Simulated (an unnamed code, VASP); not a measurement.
TiSeS: VASP beside the unnamed code

```
CELL_PARAMETERS angstrom
3.48837 0.00000 0.00000
-1.74418 3.02101 0.00000
0.00000 0.00000 30.30173
ATOMIC_POSITIONS crystal
Ti 0.00000 0.00000 0.29995
S 0.33333 0.66667 0.34369
Se 0.66667 0.33333 0.24739
```

Alike in both runs: task single point; functional HSE06; k mesh 6 × 6 × 1; occupations fermi-dirac, width 0.02 eV; no spin polarisation.

```csv
,VASP,unnamed code
version,VASP 6.6.1,unnamed code
potentials or method,"VASP PAW PBE potentials, release 64 (Ti_sv, S, Se)","plane waves, PAW"
plane-wave cutoff (eV),400,420
valence electrons in the cell,24,34
```

VASP gave:

| Item | Value |
| --- | --- |
| rms of the force components (eV/Å) | 0.108 |

Q: Estimate the unnamed code's values.

A: rms of the force components (eV/Å): 0.100.

Atom by atom the forces differ by 0.009 eV/Å (rms over components). VASP's potentials hold 24 valence electrons a cell and the unnamed code's 34, so a difference there can come from the potentials and not from the codes. The unnamed code's warnings: stress exchange threshold loose, stress scf threshold loose.

How long it took:

- unnamed code: 99 s of wall time on 4 threads of an Arm Neoverse V1, started by `dft run input.yaml --threads 4 --pin off --max-ram 4608MiB --backend cpu --events-out ev --progress --plain --runs-dir out`.

Each time is that of a single run on a host shared with other jobs, which can slow it. A run may also have computed things that aren't shown. The unnamed code was a development build.
